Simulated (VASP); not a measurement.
Wanted: the native input for a VASP 6.6.1 run.

```yaml
Task: relaxation of cell and atoms
Functional: LDA
Potentials_or_basis: VASP PAW LDA potentials, release 64 (Zn, Cd, S)
Cutoff: 500 eV
k_mesh: 3 × 3 × 3
Occupations: gaussian, width 0.01 eV
Spin: no spin polarisation
Dipole_correction: no
Further_INCAR_settings: ALGO = Normal; EDIFF = 1e-07; IBRION = 2; EDIFFG = -0.03; NSW = 80; ISIF = 3
```

The structure of ZnCd3S4 lies in POSCAR:

```
ZnCd3S4
1.0
    5.7595460000      0.0000000000      0.0000000000
    0.0000000000      5.7595460000      0.0000000000
    0.0000000000      0.0000000000      5.7595460000
Zn Cd S
1 3 4
Direct
    0.0000000000      0.0000000000      0.0000000000
    0.0000000000      0.5000000000      0.5000000000
    0.5000000000      0.5000000000      0.0000000000
    0.5000000000      0.0000000000      0.5000000000
    0.7636090000      0.7636090000      0.2363910000
    0.7636090000      0.2363910000      0.7636090000
    0.2363910000      0.7636090000      0.7636090000
    0.2363910000      0.2363910000      0.2363910000
```

These files were run (other wordings do the same):

INCAR

```
ALGO = Normal ; EDIFF = 1E-7
EDIFFG = -0.03 ; ENCUT = 500
GGA_COMPAT = False ; IBRION = 2
ISIF = 3 ; ISMEAR = 0
LASPH = True ; LCHARG = False
LREAL = False ; LWAVE = False
NELM = 120 ; NELMIN = 4
NSW = 80 ; PREC = Accurate
SIGMA = 0.01
```

KPOINTS

```
k-points
0
Gamma
  3 3 3
```

Potentials or basis: VASP PAW LDA potentials, release 64 (Zn, Cd, S).

Run with:

```bash
$ cat potpaw_LDA.64/Zn/POTCAR potpaw_LDA.64/Cd/POTCAR potpaw_LDA.64/S/POTCAR > POTCAR
$ mpirun -np 1 vasp_std > vasp.out
```

It gave:

The relaxed volume is 22.57 Å³/atom and the relaxed cell is a = 5.652 Å, b = 5.652 Å, c = 5.652 Å, α = 90.00°, β = 90.00°, γ = 90.00°. The space group after relaxing (to 0.1 Å) is P-43m (No. 215), the energy gained by relaxing is 15.6 meV/atom and the ionic steps are 3. The pressure after relaxing is 0.0 GPa and the largest force after relaxing is 0.006 eV/Å. The band gap on the k mesh is 1.18 eV.

It took 44 s on 1 thread of Intel Xeon 8481C (shared host), peak memory 0.23 GiB.
